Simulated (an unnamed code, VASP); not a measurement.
# Two plane-wave programs on Ti3SnO8

```xyz
12
Lattice="3.2796 -3.2802 0.0000 3.2796 3.2802 0.0000 0.0000 0.0000 6.0391" Properties=species:S:1:pos:R:3 pbc="T T T"
Ti    3.2796    0.0000    1.5399
Ti    3.2796    0.0000    4.4992
Ti    0.0000    0.0000    3.0196
Sn    0.0000    0.0000    0.0000
O     1.3105    0.0000    1.5802
O     5.2488    0.0000    1.5802
O     3.2796   -1.2332    0.0000
O     3.2796    1.2332    0.0000
O     1.3105    0.0000    4.4589
O     5.2488    0.0000    4.4589
O     3.2796   -1.2768    3.0196
O     3.2796    1.2768    3.0196
```

Alike in both runs: task single point; functional r2SCAN; k mesh 6 × 6 × 4; no spin polarisation.

```csv
,VASP,unnamed code
version,VASP 6.6.1,unnamed code
potentials or method,"VASP PAW PBE potentials, release 64 (Ti_sv, Sn_d, O)","plane waves, PAW"
plane-wave cutoff (eV),520,500
occupations,"gaussian, width 0.01 eV",fixed
valence electrons in the cell,98,98
```

|  | VASP | unnamed code | unnamed code less VASP |
| --- | --- | --- | --- |
| gap on the k mesh at the Fermi level (eV) | 2.20 | 2.18 | -0.016 |
| pressure (GPa) | 1.2 | 0.0 | -1.20 |
| rms of the force components (eV/Å) | 0.016 | 0.001 | -0.0144 |

VASP's potentials were made for PBE, not for r2SCAN.

How long it took:

|  | VASP | unnamed code |
| --- | --- | --- |
| wall time | not given | 9.7 s |
| run on | 4 cores (one MPI rank each) | 2 threads |
| processor | Intel Xeon Platinum 8259CL (Skylake/Cascade Lake) | AMD EPYC 7R13 (Zen 3) |
| GPUs | none | 1 NVIDIA H100 GPU |
| launch command | `mpirun -np 4 vasp_std > vasp.out` | not recorded |

Each time is that of a single run on a host shared with other jobs, which can slow it. A time includes anything else that the run computed. The unnamed code was a development build.
